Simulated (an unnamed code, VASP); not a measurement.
**Two plane-wave programs on BN**

```xyz
4
Lattice="2.5082 0.0000 0.0000 -1.2541 2.1722 0.0000 0.0000 0.0000 6.2390" Properties=species:S:1:pos:R:3 pbc="T T T"
B     0.0000    1.4481    1.5597
B     1.2541    0.7241    4.6792
N     0.0000    1.4481    4.6792
N     1.2541    0.7241    1.5597
```

Alike in both runs: task single point; functional LDA; k mesh 12 × 12 × 4; occupations gaussian, width 0.05 eV; no spin polarisation.

```csv
,VASP,unnamed code
version,VASP 6.6.1,unnamed code
potentials or method,"VASP PAW LDA potentials, release 64 (B, N), cutoff 520 eV","scalar-relativistic, plane waves, PAW"
valence electrons in the cell,16,16
```

```csv
,VASP,unnamed code,unnamed code less VASP
gap on the k mesh at the Fermi level (eV),3.93,3.94,+0.012
least direct gap on the mesh (eV),4.27,4.28,+0.012
pressure (GPa),-4.9,-5.5,-0.62
"traceless stress, the component that is largest in VASP (GPa)",6.06,6.87,+0.807
```

LDA's correlation is that of Perdew and Zunger in VASP and of Perdew and Wang (1992) in the unnamed code.

How long it took:

- unnamed code: 1 s of wall time on 1 thread of an Intel Xeon 6975P-C (Granite Rapids), started by `dft run input.yaml --threads 1 --pin off --max-ram 2048MiB --backend cpu --events-out ev --progress --plain --runs-dir out`.

Each run was timed once on a host shared with other jobs, which can slow it. A run may also have computed things that aren't shown. The unnamed code was a development build. These times show the scale of the cost.
